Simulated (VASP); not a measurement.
Tb2GeO: single point with PBE

The system is Tb2GeO.

```
Tb Ge O
1.0
     0.00000    0.00000    5.98640
    -3.71172    3.71172    2.99320
    -3.71172   -3.71172    2.99320
Tb Ge O
4 2 2
Direct
  0.15644 0.50000 0.18712
  0.84356 0.50000 0.81288
  0.34356 0.81288 0.50000
  0.65644 0.18712 0.50000
  0.75000 0.00000 0.00000
  0.25000 0.00000 0.00000
  0.25000 0.50000 0.50000
  0.75000 0.50000 0.50000
```

| Item | Value |
| --- | --- |
| Program | VASP 6.6.1 |
| Task | single point |
| Functional | PBE |
| Potentials or basis | VASP PAW PBE potentials, release 64 (Tb_3, Ge_d, O), 4f in core |
| Cutoff | 600 eV |
| k mesh | 6 × 6 × 6 |
| Occupations | gaussian, width 0.2 eV |
| Spin | no spin polarisation |
| Dipole correction | no |
| Further INCAR settings | ALGO = Normal; EDIFF = 1e-06; NBANDS = 48 |

| Quantity | Value |
| --- | --- |
| Pressure | 0.9 GPa |
| Largest force | 0.208 eV/Å |
| Band gap on the k mesh | zero (bands 38 and 39 overlap by 0.19 eV) |

Forces in eV/Å, atoms in the order of the input:
```
Tb   0.147  0.147  0.000
Tb  -0.147 -0.147  0.000
Tb  -0.147  0.147  0.000
Tb   0.147 -0.147  0.000
Ge   0.000  0.000  0.000
Ge   0.000  0.000  0.000
O    0.000  0.000  0.000
O    0.000  0.000  0.000
```

Stress tensor (GPa, compression positive):
```
0.63 0.00 0.00
0.00 0.63 0.00
0.00 0.00 1.47
```

Levels at points of the mesh, in eV from the Fermi level:
| k point | band 36 | band 37 | band 38 | band 39 | band 40 | band 41 |
| --- | --- | --- | --- | --- | --- | --- |
| (0.00, 0.00, 0.00) | -1.33 | -1.33 | -0.66 | -0.17 | 0.35 | 0.35 |
| (0.50, 0.00, 0.00) | -2.07 | -0.43 | -0.43 | 0.15 | 0.15 | 1.30 |
| (0.00, 0.50, 0.00) | -1.84 | -0.81 | -0.68 | 0.35 | 0.64 | 1.72 |
| (0.00, 0.50, 0.50) | -1.07 | -1.07 | -0.92 | 1.43 | 1.44 | 1.44 |

Run time: 2.5 min on 1 thread of Intel(R) Xeon(R) 6975P-C (Granite Rapids), on a shared host, peak memory 0.49 GiB.

Caveat: spin-orbit coupling is left out, which moves the levels of the heavy elements; the 4f electrons are frozen in the core, so they carry no moment and show no levels; the run has no spin polarisation. Spin polarisation is off, so any magnetic state and its effect on volume and gap are missing.
